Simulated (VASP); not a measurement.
Write the native input for VASP 6.6.1 that does the following.

```
Task                   : single point
Functional             : r2SCAN
Potentials or basis    : VASP PAW PBE potentials, release 64 (Ti_sv, Al)
Cutoff                 : 550 eV
k mesh                 : 18 × 18 × 10
Occupations            : gaussian, width 0.1 eV
Spin                   : no spin polarisation
Dipole correction      : no
Further INCAR settings : ALGO = Normal; EDIFF = 1e-06; NBANDS = 14
```

Crystal: TiAl.

```xyz
2
Lattice="2.8478 0.0000 0.0000 -1.4239 2.4663 0.0000 0.0000 0.0000 4.6199" Properties=species:S:1:pos:R:3 pbc="T T T"
Ti    0.0000    0.0000    0.0000
Al    0.0000    1.6442    2.3100
```

One way to write it, as run:

POSCAR

```
TiAl
1.0
    2.8478212040      0.0000000029      0.0000000000
   -1.4239106045      2.4662855066      0.0000000000
    0.0000000000      0.0000000000      4.6199445096
Ti Al
1 1
Direct
    0.0000000000      0.0000000000      0.0000000000
    0.3333333333      0.6666666667      0.5000000000
```

INCAR.step1

```
  PREC = Accurate
  ENCUT = 550
  ISMEAR = 0
  SIGMA = 0.1
  LREAL = F
  LASPH = T
  NELM = 120
  NBANDS = 14
  GGA = PE
  ALGO = Normal
  EDIFF = 1E-5
  LWAVE = T
  LCHARG = F
  GGA_COMPAT = F
```

INCAR.step2

```
  PREC = Accurate
  ENCUT = 550
  EDIFF = 1E-6
  ISMEAR = 0
  SIGMA = 0.1
  LREAL = F
  LASPH = T
  NELM = 120
  ALGO = Normal
  ISIF = 2
  LWAVE = F
  LCHARG = T
  METAGGA = R2SCAN
  LMIXTAU = T
  LELF = T
  LVHAR = T
  NBANDS = 14
  ISTART = 1
  GGA_COMPAT = F
```

KPOINTS

```
Automatic mesh
0
Gamma
  18 18 10
```

Potentials or basis: VASP PAW PBE potentials, release 64 (Ti_sv, Al).

The run is started by

```bash
$ cat potpaw_PBE.64/Ti_sv/POTCAR potpaw_PBE.64/Al/POTCAR > POTCAR
$ cp INCAR.step1 INCAR
$ mpirun -np 1 vasp_std > vasp.out
$ cp INCAR.step2 INCAR
$ mpirun -np 1 vasp_std > vasp.out
```

It gave:

```json
{
 "Pressure": "2.1 GPa",
 "Band gap on the k mesh": "zero (an odd number of electrons rules out a gap without spin polarisation)"
}
```

Caveat: the PAW data sets were made with another functional, which shifts forces and pressure a little.

Run time: 7.3 min on 1 thread of Intel Xeon 8481C (shared host), peak memory 0.25 GiB.
